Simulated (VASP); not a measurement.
# Pb (Im-3m) in VASP: relaxation of cell and atoms with PBEsol

Aim: the relaxation of cell and atoms of Pb with PBEsol.

All numbers are computed with VASP 6.6.1; they aren't measurements. Logs are shortened: lines on timing, memory, paths and dates and some standing lists are left out, and cuts for length are marked.

## (1) The cell of the first run

Symmetry: Im-3m, No. 229, cubic system. Conventional cell: a = 3.894 Å, b = 3.894 Å, c = 3.894 Å, α = 90.00°, β = 90.00°, γ = 90.00°. Within 4.4 Å of Pb (site symmetry m-3m) lie 14 Pb at 3.37 to 3.89 Å.

This isn't the form of Pb at room conditions, which is fcc.

## (2) Relaxation of cell and atoms, PBEsol, target pressure 0.57 GPa, at which the enthalpy is minimised

INCAR

```
SYSTEM = Pb
ALGO     = Normal         ! electronic algorithm
EDIFF    = 1E-7           ! SCF threshold, eV
EDIFFG   = -0.005         ! ionic threshold
ENCUT    = 500            ! plane-wave cutoff, eV
GGA      = PS             ! functional
GGA_COMPAT= .FALSE.      
IBRION   = 2              ! ionic algorithm
ISIF     = 3              ! what is computed and relaxed
ISMEAR   = -1             ! smearing method
LASPH    = .TRUE.         ! aspherical terms in the spheres
LCHARG   = .FALSE.        ! write CHGCAR
LREAL    = .FALSE.        ! projectors in reciprocal space
LWAVE    = .FALSE.        ! write WAVECAR
NELM     = 120            ! most SCF steps
NELMIN   = 4            
NSW      = 32             ! ionic steps
PREC     = Accurate       ! precision mode
PSTRESS  = 5.699999999999999
SIGMA    = 0.1            ! smearing width, eV
```

KPOINTS

```
k-points
0
G
  14 14 14
  0 0 0
```

POSCAR

```
Pb
1.0
   -1.9470743851      1.9470743851      1.9470743851
    1.9470743851     -1.9470743851      1.9470743851
    1.9470743851      1.9470743851     -1.9470743851
Pb
1
Direct
    0.0000000000      0.0000000000      0.0000000000
```

Potentials or basis: VASP PAW PBE potentials, release 64 (Pb_d).

Run with:

```sh
> cat potpaw_PBE.64/Pb_d/POTCAR > POTCAR
> mpirun -np 1 vasp_std > vasp.out
```

OUTCAR:

```text
SYSTEM = Pb
   EDIFF = 1E-7
   EDIFFG = -0.005
   ENCUT = 500
   GGA = PS
   IBRION = 2
   ISIF = 3
   ISMEAR = -1
   LASPH = .TRUE.
   LREAL = .FALSE.
   NELM = 120
   NELMIN = 4
   NSW = 32
   PREC = Accurate
   PSTRESS = 5.699999999999999

 ion  position               nearest neighbor table
   1  0.000  0.000  0.000-

  LATTYP: Found a body centered cubic cell.
 ALAT       =     3.8941487702

  Lattice vectors:

 A1 = (  -1.9470743851,   1.9470743851,   1.9470743851)
 A2 = (   1.9470743851,  -1.9470743851,   1.9470743851)
 A3 = (   1.9470743851,   1.9470743851,  -1.9470743851)

Analysis of symmetry for initial positions (statically):
=====================================================================
 Subroutine PRICEL returns:
 Original cell was already a primitive cell.

 Routine SETGRP: Setting up the symmetry group for a
 body centered cubic supercell.

 Subroutine GETGRP returns: Found 48 space group operations
 (whereof 48 operations were pure point group operations)
 out of a pool of 48 trial point group operations.

The static configuration has the point symmetry O_h .

Analysis of symmetry for dynamics (positions and initial velocities):
=====================================================================
 Subroutine PRICEL returns:
 Original cell was already a primitive cell.

 Routine SETGRP: Setting up the symmetry group for a
 body centered cubic supercell.

 Subroutine GETGRP returns: Found 48 space group operations
 (whereof 48 operations were pure point group operations)
 out of a pool of 48 trial point group operations.

The dynamic configuration has the point symmetry O_h .

 Subroutine INISYM returns: Found 48 space group operations
 (whereof 48 operations are pure point group operations),
 and found     1 'primitive' translations

----------------------------------------------------------------------------------------

                                     Primitive cell

  volume of cell :      29.5262

  direct lattice vectors                    reciprocal lattice vectors
    -1.947074385  1.947074385  1.947074385     0.000000000  0.256795531  0.256795531
     1.947074385 -1.947074385  1.947074385     0.256795531  0.000000000  0.256795531
     1.947074385  1.947074385 -1.947074385     0.256795531  0.256795531  0.000000000

  length of vectors
     3.372431761  3.372431761  3.372431761     0.363163722  0.363163722  0.363163722

  position of ions in fractional coordinates (direct lattice)
     0.000000000  0.000000000  0.000000000

  ion indices of the primitive-cell ions
   primitive index   ion index
                 1           1

----------------------------------------------------------------------------------------

 KPOINTS: k-points

Automatic generation of k-mesh.
 Grid dimensions read from file:
 generate k-points for:   14   14   14

 Generating k-lattice:

  Cartesian coordinates                     Fractional coordinates (reciprocal lattice)
     0.000000000  0.018342538  0.018342538     0.071428571  0.000000000  0.000000000
     0.018342538  0.000000000  0.018342538     0.000000000  0.071428571  0.000000000
     0.018342538  0.018342538  0.000000000     0.000000000  0.000000000  0.071428571

  Length of vectors
     0.025940266  0.025940266  0.025940266

  Shift w.r.t. Gamma in fractional coordinates (k-lattice)
     0.000000000  0.000000000  0.000000000

 Subroutine IBZKPT returns following result:
 ===========================================

 Found    104 irreducible k-points:

 Following reciprocal coordinates:
            Coordinates               Weight
[... 45 lines left out ...]
   EDIFFG = -.5E-02   stopping-criterion for IOM
   NSW    =     32    number of steps for IOM
   IBRION =      2    ionic relax: 0-MD 1-quasi-New 2-CG
   NFREE  =      1    steps in history (QN), initial steepest desc. (CG)
   ISIF   =      3    stress and relaxation
   ISYM   =      2    0-nonsym 1-usesym 2-fastsym
   POTIM  = 0.5000    time-step for ionic-motion
   TEBEG  =    0.0;   TEEND  =   0.0 temperature during run
   PSTRESS=    5.7 pullay stress
   NELECT =      14.0000    total number of electrons
   NUPDOWN=      -1.0000    fix difference up-down
   EMIN   =  10.00;   EMAX   =-10.00  energy-range for DOS
   EFERMI =   0.00;   METHOD = LEGACY
   ISMEAR =    -1;   SIGMA  =   0.10  broadening in eV -4-tet -1-fermi 0-gaus
   EFERMI_NEDOS =   21; number of points for ismear=-14 and -15
   IALGO  =     38    algorithm
   IMIX   =      4    mixing-type and parameters
     AMIX     =   0.40;   BMIX     =  1.00
     AMIX_MAG =   1.60;   BMIX_MAG =  1.00
  volume/ion in A,a.u.               =      29.53       199.25
  Fermi-wavevector in a.u.,A,eV,Ry     =   1.276581  2.412388 22.172850  1.629658
  Thomas-Fermi vector in A             =   2.409229
   LORBIT       =      0    0 simple, 1 ext, 2 COOP (PROOUT), +10 PAW based schemes
   GGA     = PS    functional components
   LHFCALC =     F    Hartree Fock is set to
   AEXX    =    0.0000 exact exchange contribution
   IVDW    =     0    specifies the selected vdW correction
   LEPSILON=     F    determine dielectric tensor
   LRPA    =     F    only Hartree local field effects (RPA)
 conjugate gradient relaxation of ions
 non-spin polarized calculation
  energy-cutoff  :      500.00
  volume of cell :       29.53
 maximum number of plane-waves:       767
 NGX is ok and might be reduce to    28

--------------------------------------- Ionic step        1  -------------------------------------------

 number of electron      14.0000001 magnetization

 Free energy of the ion-electron system (eV)
  ---------------------------------------------------
  ext. energy  EPLUGINS =         0.00000000
  ---------------------------------------------------
  free energy    TOTEN  =        -3.96634382 eV

  energy without entropy =       -3.94601860  energy(sigma->0) =       -3.95618121

------------------------ aborting loop because EDIFF is reached ----------------------------------------

  FORCE on cell =-STRESS in cart. coord.  units (eV):
  Direction    XX          YY          ZZ          XY          YZ          ZX
  --------------------------------------------------------------------------------------
  -------------------------------------------------------------------------------------
  Total        0.0962743      0.0962743      0.0962743      0.0000000      0.0000000      0.0000000
  in kB        5.2241237      5.2241237      5.2241237      0.0000000      0.0000000      0.0000000
  external PRESSURE =      -0.4758763 kB  Pullay stress =       5.7000000 kB

 VOLUME and BASIS-vectors are now :
 -----------------------------------------------------------------------------
  energy-cutoff  :      500.00
  volume of cell :       29.53
      direct lattice vectors                 reciprocal lattice vectors
    -1.947074385  1.947074385  1.947074385     0.000000000  0.256795531  0.256795531
     1.947074385 -1.947074385  1.947074385     0.256795531  0.000000000  0.256795531
     1.947074385  1.947074385 -1.947074385     0.256795531  0.256795531  0.000000000

 POSITION                                       TOTAL-FORCE (eV/Angst)
 -----------------------------------------------------------------------------------
      0.00000      0.00000      0.00000         0.000000     -0.000000     -0.000000
 -----------------------------------------------------------------------------------
    total drift:                                0.000000     -0.000000     -0.000000

  FREE ENERGIE OF THE ION-ELECTRON SYSTEM (eV)
  ---------------------------------------------------
  free  energy   TOTEN  =        -3.9663438198 eV

  energy  without entropy=       -3.9460185965  energy(sigma->0) =       -3.95618121

  enthalpy is  TOTEN    =        -3.8612996641 eV   P V=        0.1050441557

--------------------------------------- Ionic step        2  -------------------------------------------

 number of electron      14.0000001 magnetization

 Free energy of the ion-electron system (eV)
  ---------------------------------------------------
  ext. energy  EPLUGINS =         0.00000000
  ---------------------------------------------------
  free energy    TOTEN  =        -3.96621340 eV

  energy without entropy =       -3.94593638  energy(sigma->0) =       -3.95607489

 E-fermi :   7.3750     XC(G=0): -10.4795

 val. band max:        7.3729422354   @ k =   0.5000   0.5000   0.4286
 cond. band min:       7.3938971918   @ k =   0.3571   0.2143   0.0000
 fundamental gap:      0.0209549565
 Fermi energy:         7.3750052822

 k-point     1 :       0.0000    0.0000    0.0000
  band No.  band energies     occupation
      1      -9.6559      2.00000
      2      -9.6559      2.00000
      3      -9.6559      2.00000
      4      -9.3936      2.00000
      5      -9.3936      2.00000
      6      -4.5480      2.00000
      7      15.3097      0.00000
      8      15.3097      0.00000
      9      15.3097      0.00000
     10      18.5665      0.00000
     11      18.5665      0.00000
[... 309 lines left out ...]
 k-point    24 :       0.3571    0.2857   -0.0000
  band No.  band energies     occupation
      1      -9.6986      2.00000
      2      -9.5243      2.00000
      3      -9.4714      2.00000
      4      -9.3880      2.00000
      5      -9.3448      2.00000
      6       0.1202      2.00000
      7       4.7400      2.00000
      8       5.9566      2.00000
      9      11.5901      0.00000
     10      18.1100      0.00000
     11      19.3688      0.00000

 [... further k-points ...]
[... 5 lines left out ...]
  --------------------------------------------------------------------------------------
  -------------------------------------------------------------------------------------
  Total        0.1083090      0.1083090      0.1083090      0.0000000      0.0000000     -0.0000000
  in kB        5.8846264      5.8846264      5.8846264      0.0000000      0.0000000     -0.0000000
  external PRESSURE =       0.1846264 kB  Pullay stress =       5.7000000 kB

 VOLUME and BASIS-vectors are now :
 -----------------------------------------------------------------------------
  energy-cutoff  :      500.00
  volume of cell :       29.49
      direct lattice vectors                 reciprocal lattice vectors
    -1.946250617  1.946250617  1.946250617     0.000000000  0.256904222  0.256904222
     1.946250617 -1.946250617  1.946250617     0.256904222  0.000000000  0.256904222
     1.946250617  1.946250617 -1.946250617     0.256904222  0.256904222  0.000000000

 POSITION                                       TOTAL-FORCE (eV/Angst)
 -----------------------------------------------------------------------------------
     -1.94625      1.94625      1.94625         0.000000     -0.000000      0.000000
 -----------------------------------------------------------------------------------
    total drift:                               -0.000000     -0.000000      0.000000

  FREE ENERGIE OF THE ION-ELECTRON SYSTEM (eV)
  ---------------------------------------------------
  free  energy   TOTEN  =        -3.9662134027 eV

  energy  without entropy=       -3.9459363774  energy(sigma->0) =       -3.95607489

  enthalpy is  TOTEN    =        -3.8613025168 eV   P V=        0.1049108859

 reached required accuracy - stopping structural energy minimisation
```

It took 28 s on 1 thread of Intel Xeon 8481C, shared host; peak memory 0.18 GiB.

Results:

```
Free energy                                                : -3.9662 eV
Relaxed volume                                             : 29.49 Å³/atom
Relaxed cell                                               : a = 3.371 Å, b = 3.371 Å, c = 3.371 Å, α = 109.47°, β = 109.47°, γ = 109.47°
Space group after relaxing (to 0.1 Å)                      : Im-3m (No. 229)
Energy change on relaxing (the run minimises the enthalpy) : +0.1 meV/atom
Ionic steps                                                : 2
Pressure after relaxing                                    : 0.6 GPa
Band gap on the k mesh                                     : zero (bands 7 and 8 overlap by 10.01 eV)
```

The path:
| step | energy change (eV) | largest force (eV/Å) | pressure (GPa) | volume (Å³) |
| --- | --- | --- | --- | --- |
| 1 | 0.0000 | 0.0000 | 0.52 | 29.53 |
| 2 | 0.0001 | 0.0000 | 0.59 | 29.49 |

Final structure:
```yaml
crystal:
  lattice:
    - [-1.94625, 1.94625, 1.94625]
    - [1.94625, -1.94625, 1.94625]
    - [1.94625, 1.94625, -1.94625]
  atoms:
    - { symbol: Pb, position: [0.00000, 0.00000, 0.00000] }
```

Levels at points of the mesh, in eV from the Fermi level:
```
           k point  band 5  band 6  band 7  band 8  band 9  band 10
(0.00, 0.00, 0.00)  -16.77  -11.92    7.93    7.93    7.93    11.19
(0.50, 0.00, 0.00)  -16.61   -7.87   -4.16    3.59    5.28     7.77
(0.50, 0.50, 0.50)  -16.65   -4.99   -0.37   -0.37   -0.37     4.65
```

Caveat: the cell is relaxed towards a set pressure, so the run minimises the enthalpy, not the energy; the PAW data sets were made with another functional, which shifts forces and pressure a little; spin-orbit coupling is left out, which moves the levels of the heavy elements.

The gap in the log of VASP goes by the Fermi energy; the results here count the filled bands.